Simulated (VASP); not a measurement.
# LiHF2 (R-3m) in VASP: notebook

The runs below take LiHF2 through single point, with PBEsol.

Everything below comes from runs of VASP 6.6.1. Logs are shortened: lines on timing, memory, paths and dates and some standing lists are left out, and cuts for length are marked.

## 1. The cell of the first run

Symmetry: R-3m, No. 166, trigonal system. The conventional cell has a = 2.934 Å, b = 2.934 Å, c = 13.100 Å, α = 90.00°, β = 90.00°, γ = 120.00°. Within 2.6 Å of Li (site symmetry -3m) lie 6 F at 1.99 Å. H (site symmetry -3m) has 2 F at 1.14 Å within 1.5 Å. Within 1.5 Å of F (site symmetry 3m) lie 1 H at 1.14 Å.

## 2. Single point, PBEsol

The input, INCAR:

```
SYSTEM = LiHF2
PREC = Accurate
ENCUT = 750
EDIFF = 1E-6
ISMEAR = 0
SIGMA = 0.01
LREAL = .FALSE.
LASPH = .TRUE.
NELM = 120
ALGO = Normal
ISIF = 2
LWAVE = .FALSE.
LCHARG = .FALSE.
GGA = PS
NBANDS = 17
GGA_COMPAT = .FALSE.
```

The input, KPOINTS:

```
Automatic mesh
0
G
  6 6 6
  0 0 0
```

The input, POSCAR:

```
LiHF2
1.0
    4.6837330000      0.0000000000      0.0000000000
    3.7647907467      2.7863426654      0.0000000000
    3.7647907467      1.2416366928      2.4944024880
Li H F
1 1 2
Direct
    0.0000000000      0.0000000000      0.0000000000
    0.5000000000      0.5000000000      0.5000000000
    0.4133020000      0.4133020000      0.4133020000
    0.5866980000      0.5866980000      0.5866980000
```

Potentials or basis: VASP PAW PBE potentials, release 64 (Li_sv, H, F).

Run with:

```
$ cat potpaw_PBE.64/Li_sv/POTCAR potpaw_PBE.64/H/POTCAR potpaw_PBE.64/F/POTCAR > POTCAR
$ mpirun -np 1 vasp_std > vasp.out
```

OUTCAR:

```text
SYSTEM = LiHF2
   PREC = Accurate
   ENCUT = 750
   EDIFF = 1E-6
   ISMEAR = 0
   LREAL = .FALSE.
   LASPH = .TRUE.
   NELM = 120
   ISIF = 2
   GGA = PS

 ion  position               nearest neighbor table
   1  0.000  0.000  0.000-   4 1.99   3 1.99   3 1.99   4 1.99   4 1.99   3 1.99
   2  0.500  0.500  0.500-   3 1.14   4 1.14
   3  0.413  0.413  0.413-   2 1.14   1 1.99   1 1.99   1 1.99
   4  0.587  0.587  0.587-   2 1.14   1 1.99   1 1.99   1 1.99

  LATTYP: Found a trigonal (rhomboedric) cell.
 ALAT       =     4.6837330000
 COS(alpha) =     0.8038013155

  Lattice vectors:

 A1 = (   4.6837330000,   0.0000000000,   0.0000000000)
 A2 = (   3.7647907467,   2.7863426654,   0.0000000000)
 A3 = (   3.7647907467,   1.2416366928,   2.4944024880)

Analysis of symmetry for initial positions (statically):
=====================================================================
 Subroutine PRICEL returns:
 Original cell was already a primitive cell.

 Routine SETGRP: Setting up the symmetry group for a
 trigonal (rhombohedral) supercell.

 Subroutine GETGRP returns: Found 12 space group operations
 (whereof 12 operations were pure point group operations)
 out of a pool of 12 trial point group operations.

The static configuration has the point symmetry D_3d.

Analysis of symmetry for dynamics (positions and initial velocities):
=====================================================================
 Subroutine PRICEL returns:
 Original cell was already a primitive cell.

 Routine SETGRP: Setting up the symmetry group for a
 trigonal (rhombohedral) supercell.

 Subroutine GETGRP returns: Found 12 space group operations
 (whereof 12 operations were pure point group operations)
 out of a pool of 12 trial point group operations.

The dynamic configuration has the point symmetry D_3d.

 Subroutine INISYM returns: Found 12 space group operations
 (whereof 12 operations are pure point group operations),
 and found     1 'primitive' translations

----------------------------------------------------------------------------------------

                                     Primitive cell

  volume of cell :      32.5532

  direct lattice vectors                    reciprocal lattice vectors
     4.683733000  0.000000000  0.000000000     0.213504912 -0.288478989 -0.178646076
     3.764790747  2.786342665  0.000000000     0.000000000  0.358893403 -0.178646076
     3.764790747  1.241636693  2.494402488     0.000000000  0.000000000  0.400897612

  length of vectors
     4.683733000  4.683733000  4.683733000     0.400897612  0.400897612  0.400897612

  position of ions in fractional coordinates (direct lattice)
     0.000000000  0.000000000  0.000000000
     0.500000000  0.500000000  0.500000000
     0.413302000  0.413302000  0.413302000
     0.586698000  0.586698000  0.586698000

  ion indices of the primitive-cell ions
   primitive index   ion index
                 1           1
                 2           2
                 3           3
                 4           4

----------------------------------------------------------------------------------------

 KPOINTS: Automatic mesh

Automatic generation of k-mesh.
 Grid dimensions read from file:
 generate k-points for:    6    6    6

 Generating k-lattice:

  Cartesian coordinates                     Fractional coordinates (reciprocal lattice)
     0.035584152 -0.048079832 -0.029774346     0.166666667  0.000000000  0.000000000
     0.000000000  0.059815567 -0.029774346     0.000000000  0.166666667  0.000000000
     0.000000000  0.000000000  0.066816269     0.000000000  0.000000000  0.166666667

  Length of vectors
     0.066816269  0.066816269  0.066816269

  Shift w.r.t. Gamma in fractional coordinates (k-lattice)
     0.000000000  0.000000000  0.000000000

 Subroutine IBZKPT returns following result:
 ===========================================

 Found     32 irreducible k-points:

 Following reciprocal coordinates:
            Coordinates               Weight
  0.000000  0.000000  0.000000      1.000000
  0.166667  0.000000 -0.000000      6.000000
  0.333333 -0.000000 -0.000000      6.000000
  0.500000  0.000000  0.000000      3.000000
  0.166667  0.166667  0.000000      6.000000
  0.333333  0.166667 -0.000000     12.000000
[... 16 lines left out ...]
  0.500000  0.500000  0.166667      6.000000
 -0.333333  0.500000  0.166667     12.000000
 [... further k-points ...]
   k-points           NKPTS =     32   k-points in BZ     NKDIM =     32   number of bands    NBANDS=     17
   number of dos      NEDOS =    301   number of ions     NIONS =      4
   total plane-waves  NPLWV =  74088
   dimension x,y,z NGX =    42 NGY =   42 NGZ =   42
   dimension x,y,z NGXF=    84 NGYF=   84 NGZF=   84
   ions per type =               1   1   2
   NGX,Y,Z   is equivalent  to a cutoff of  14.91, 14.91, 14.91 a.u.
   NGXF,Y,Z  is equivalent  to a cutoff of  29.82, 29.82, 29.82 a.u.
 SYSTEM =  LiHF2
   PREC   = accura    normal or accurate (medium, high low for compatibility)
   ISTART =      0    job   : 0-new  1-cont  2-samecut
   ICHARG =      2    charge: 1-file 2-atom 10-const
   ISPIN  =      1    spin polarized calculation?
   LNONCOLLINEAR =      F non collinear calculations
   LSORBIT =      F    spin-orbit coupling
   LASPH  =      T    aspherical Exc in radial PAW
   ENCUT  =  750.0 eV  55.12 Ry    7.42 a.u.  10.46 10.46 10.46*2*pi/ulx,y,z
   NELM   =    120;   NELMIN=  2; NELMDL= -5     # of ELM steps
   EDIFF  = 0.1E-05   stopping-criterion for ELM
   LREAL  =      F    real-space projection
[... 7 lines left out ...]
   TEBEG  =    0.0;   TEEND  =   0.0 temperature during run
   PSTRESS=    0.0 pullay stress
   NELECT =      18.0000    total number of electrons
   NUPDOWN=      -1.0000    fix difference up-down
   EMIN   =  10.00;   EMAX   =-10.00  energy-range for DOS
   EFERMI =   0.00;   METHOD = LEGACY
   ISMEAR =     0;   SIGMA  =   0.01  broadening in eV -4-tet -1-fermi 0-gaus
   EFERMI_NEDOS =   21; number of points for ismear=-14 and -15
   IALGO  =     38    algorithm
   IMIX   =      4    mixing-type and parameters
     AMIX     =   0.40;   BMIX     =  1.00
     AMIX_MAG =   1.60;   BMIX_MAG =  1.00
  volume/ion in A,a.u.               =       8.14        54.92
  Fermi-wavevector in a.u.,A,eV,Ry     =   1.343697  2.539219 24.565604  1.805521
  Thomas-Fermi vector in A             =   2.471750
   LORBIT       =      0    0 simple, 1 ext, 2 COOP (PROOUT), +10 PAW based schemes
   GGA     = PS    functional components
   LHFCALC =     F    Hartree Fock is set to
   AEXX    =    0.0000 exact exchange contribution
   IVDW    =     0    specifies the selected vdW correction
   LEPSILON=     F    determine dielectric tensor
   LRPA    =     F    only Hartree local field effects (RPA)
 non-spin polarized calculation
 Gauss-broadening in eV      SIGMA  =   0.01
  energy-cutoff  :      750.00
  volume of cell :       32.55
 maximum number of plane-waves:      1555
 NGX is ok and might be reduce to    42

 number of electron      17.9999996 magnetization

 Free energy of the ion-electron system (eV)
  ---------------------------------------------------
  ext. energy  EPLUGINS =         0.00000000
  ---------------------------------------------------
  free energy    TOTEN  =       -18.60684658 eV

  energy without entropy =      -18.60684658  energy(sigma->0) =      -18.60684658

 E-fermi :  -2.5880     XC(G=0):  -9.4504

 val. band max:       -2.6866453718   @ k =   0.5000   0.5000   0.5000
 cond. band min:       5.5895548703   @ k =   0.0000   0.0000   0.0000
 fundamental gap:      8.2762002421
 Fermi energy:        -2.5880126264

 k-point     1 :       0.0000    0.0000    0.0000
  band No.  band energies     occupation
      1     -42.4822      2.00000
      2     -23.7250      2.00000
      3     -22.2253      2.00000
      4      -8.4876      2.00000
      5      -3.0944      2.00000
      6      -3.0944      2.00000
[... 9 lines left out ...]
     16      21.3228      0.00000
     17      21.3228      0.00000

 k-point     2 :       0.1667    0.0000   -0.0000
  band No.  band energies     occupation
      1     -42.4739      2.00000
      2     -23.6441      2.00000
      3     -22.1871      2.00000
      4      -8.3586      2.00000
      5      -3.7618      2.00000
      6      -3.2798      2.00000
[... 9 lines left out ...]
     16      17.8279      0.00000
     17      21.3190      0.00000

 k-point     3 :       0.3333   -0.0000   -0.0000
  band No.  band energies     occupation
      1     -42.4573      2.00000
      2     -23.4742      2.00000
      3     -22.1124      2.00000
      4      -8.0984      2.00000
      5      -4.7949      2.00000
      6      -3.9191      2.00000
[... 9 lines left out ...]
     16      17.3017      0.00000
     17      20.5839      0.00000

 k-point     4 :       0.5000    0.0000    0.0000
  band No.  band energies     occupation
      1     -42.4490      2.00000
      2     -23.3845      2.00000
      3     -22.0762      2.00000
      4      -7.9715      2.00000
      5      -5.2410      2.00000
      6      -4.2023      2.00000
[... 9 lines left out ...]
     16      17.2247      0.00000
     17      19.0655      0.00000
[... 343 lines left out ...]
      1     -42.4490      2.00000
      2     -23.3455      2.00000
      3     -22.1289      2.00000
      4      -7.8254      2.00000
      5      -4.8267      2.00000
      6      -4.4804      2.00000
[... 9 lines left out ...]
     16      16.9033      0.00000
     17      21.0937      0.00000

 k-point    23 :       0.5000    0.5000    0.1667
  band No.  band energies     occupation
      1     -42.4573      2.00000
      2     -23.3082      2.00000
      3     -22.3350      2.00000
      4      -7.4285      2.00000
      5      -4.9499      2.00000
      6      -4.1590      2.00000
[... 9 lines left out ...]
     16      17.1402      0.00000
     17      21.0293      0.00000

 k-point    24 :      -0.3333    0.5000    0.1667
  band No.  band energies     occupation
      1     -42.4490      2.00000
      2     -23.2572      2.00000
      3     -22.2456      2.00000
      4      -7.4840      2.00000
      5      -5.0108      2.00000
      6      -4.4181      2.00000
[... 9 lines left out ...]
     16      17.1604      0.00000
     17      20.0173      0.00000

 [... further k-points ...]

------------------------ aborting loop because EDIFF is reached ----------------------------------------

  FORCE on cell =-STRESS in cart. coord.  units (eV):
  Direction    XX          YY          ZZ          XY          YZ          ZX
  --------------------------------------------------------------------------------------
  -------------------------------------------------------------------------------------
  Total        0.5291530      0.3297564      0.3147536      0.0737873      0.0150700      0.0456942
  in kB       26.0434591     16.2297075     15.4913108      3.6316062      0.7417059      2.2489409
  external PRESSURE =      19.2548258 kB  Pullay stress =       0.0000000 kB

 VOLUME and BASIS-vectors are now :
 -----------------------------------------------------------------------------
  energy-cutoff  :      750.00
  volume of cell :       32.55
      direct lattice vectors                 reciprocal lattice vectors
     4.683733000  0.000000000  0.000000000     0.213504912 -0.288478989 -0.178646076
     3.764790747  2.786342665  0.000000000     0.000000000  0.358893403 -0.178646076
     3.764790747  1.241636693  2.494402488     0.000000000  0.000000000  0.400897612

 POSITION                                       TOTAL-FORCE (eV/Angst)
 -----------------------------------------------------------------------------------
      0.00000      0.00000      0.00000         0.000000     -0.000000      0.000000
      6.10666      2.01399      1.24720         0.000000      0.000000      0.000000
      5.04779      1.66477      1.03094        -0.115012     -0.037931     -0.023490
      7.16553      2.36321      1.46346         0.115012      0.037931      0.023490
 -----------------------------------------------------------------------------------
    total drift:                                0.000000      0.000000     -0.000000

  FREE ENERGIE OF THE ION-ELECTRON SYSTEM (eV)
  ---------------------------------------------------
  free  energy   TOTEN  =       -18.6068465751 eV

  energy  without entropy=      -18.6068465751  energy(sigma->0) =      -18.60684658
```

Run time: 46 s. Hardware: 1 thread of Intel Xeon (Emerald Rapids), shared host; peak memory 0.25 GiB.

What came out:

```yaml
Free_energy: -18.6068 eV
Pressure: 1.9 GPa
Largest_force: 0.123 eV/Å
Band_gap_on_the_k_mesh: 8.28 eV (least direct gap 8.48 eV)
```

Forces in eV/Å, atoms in the order of the input:
```
Li   0.000  0.000  0.000
H    0.000  0.000  0.000
F   -0.115 -0.038 -0.023
F    0.115  0.038  0.023
```

Caveat: the PAW data sets were made with another functional, which shifts forces and pressure a little.

## 3. Single point, PBEsol

The input, INCAR:

```
PREC     = Accurate       # precision mode
ENCUT    = 750            # plane-wave cutoff, eV
EDIFF    = 1E-6           # SCF threshold, eV
ISMEAR   = 0              # smearing method
SIGMA    = 0.01           # smearing width, eV
LREAL    = F              # projectors in reciprocal space
LASPH    = T              # aspherical terms in the spheres
NELM     = 120            # most SCF steps
ALGO     = Normal         # electronic algorithm
ISIF     = 2              # what is computed and relaxed
LWAVE    = F              # write WAVECAR
LCHARG   = F              # write CHGCAR
GGA      = PS             # functional
NBANDS   = 17             # bands
GGA_COMPAT= F
```

The input, KPOINTS:

```
regular mesh
0
Gamma
  4 4 4
```

POSCAR is that of step 2.

Potentials or basis: VASP PAW PBE potentials, release 64 (Li_sv, H, F).

Run with:

```
$ cat potpaw_PBE.64/Li_sv/POTCAR potpaw_PBE.64/H/POTCAR potpaw_PBE.64/F/POTCAR > POTCAR
$ mpirun -np 1 vasp_std > vasp.out
```

Wall time 30 s (1 thread of Intel Xeon 8481C, shared host); peak memory 0.24 GiB.

Results (log left out):

* Free energy: -18.6061 eV
* Pressure: 1.9 GPa
* Largest force: 0.124 eV/Å
* Band gap on the k mesh: 8.28 eV (least direct gap 8.48 eV)

Forces in eV/Å, atoms in the order of the input:
```
Li   0.000  0.000  0.000
H    0.000  0.000  0.000
F   -0.115 -0.038 -0.024
F    0.115  0.038  0.024
```

Stress tensor (GPa, compression positive):
```
2.60 0.36 0.22
0.36 1.64 0.07
0.22 0.07 1.57
```

Levels at points of the mesh, in eV from the valence-band top:
```
           k point  band 6  band 7  band 8  band 9  band 10  band 11  band 12  band 13
(0.00, 0.00, 0.00)   -0.41   -0.29   -0.20   -0.20     8.28    13.04    17.07    18.54
(0.50, 0.00, 0.00)   -1.52   -0.76   -0.63   -0.54    11.73    13.87    16.44    18.10
(0.50, 0.50, 0.00)   -1.60   -1.19   -1.09   -0.15    13.73    14.21    14.25    16.38
(0.50, 0.50, 0.50)   -0.60   -0.60    0.00    0.00     9.23    12.40    15.97    19.86
```

Caveat: the k points lie up to 0.63 Å⁻¹ apart; the PAW data sets were made with another functional, which shifts forces and pressure a little. A k mesh can miss the band edges.

## 4. Single point, PBEsol

The input, INCAR:

```
SYSTEM = LiHF2
PREC = Accurate ; ENCUT = 750
EDIFF = 1E-6 ; ISMEAR = 0
SIGMA = 0.01 ; LREAL = .FALSE.
LASPH = .TRUE. ; NELM = 120
ALGO = Normal ; ISIF = 2
LWAVE = .FALSE. ; LCHARG = .FALSE.
GGA = PS ; NBANDS = 17
GGA_COMPAT = .FALSE.
```

The input, KPOINTS:

```
Automatic mesh
0
G
  7 7 7
  0 0 0
```

POSCAR is that of step 3.

Run with:

```
$ cat potpaw_PBE.64/Li_sv/POTCAR potpaw_PBE.64/H/POTCAR potpaw_PBE.64/F/POTCAR > POTCAR
$ mpirun -np 1 vasp_std > vasp.out
```

Run time: 72 s. Hardware: 1 thread of Intel Xeon 8481C, shared host; peak memory 0.25 GiB.

The run converged. Its results:

- Free energy: -18.6069 eV
- Pressure: 1.9 GPa
- Largest force: 0.123 eV/Å
- Band gap on the k mesh: 8.28 eV (least direct gap 8.48 eV)

Forces on the atoms (eV/Å):
```
Li   0.000  0.000  0.000
H    0.000  0.000  0.000
F   -0.115 -0.038 -0.023
F    0.115  0.038  0.023
```

Stress tensor (GPa, compression positive):
```
2.60 0.36 0.22
0.36 1.62 0.07
0.22 0.07 1.55
```

Levels at points of the mesh, in eV from the valence-band top:
| k point | band 6 | band 7 | band 8 | band 9 | band 10 | band 11 | band 12 | band 13 |
| --- | --- | --- | --- | --- | --- | --- | --- | --- |
| (0.00, 0.00, 0.00) | -0.40 | -0.28 | -0.20 | -0.20 | 8.28 | 13.05 | 17.08 | 18.54 |

Caveat: the PAW data sets were made with another functional, which shifts forces and pressure a little. A k mesh can miss the band edges.

(Continued in part 2 of 2.)
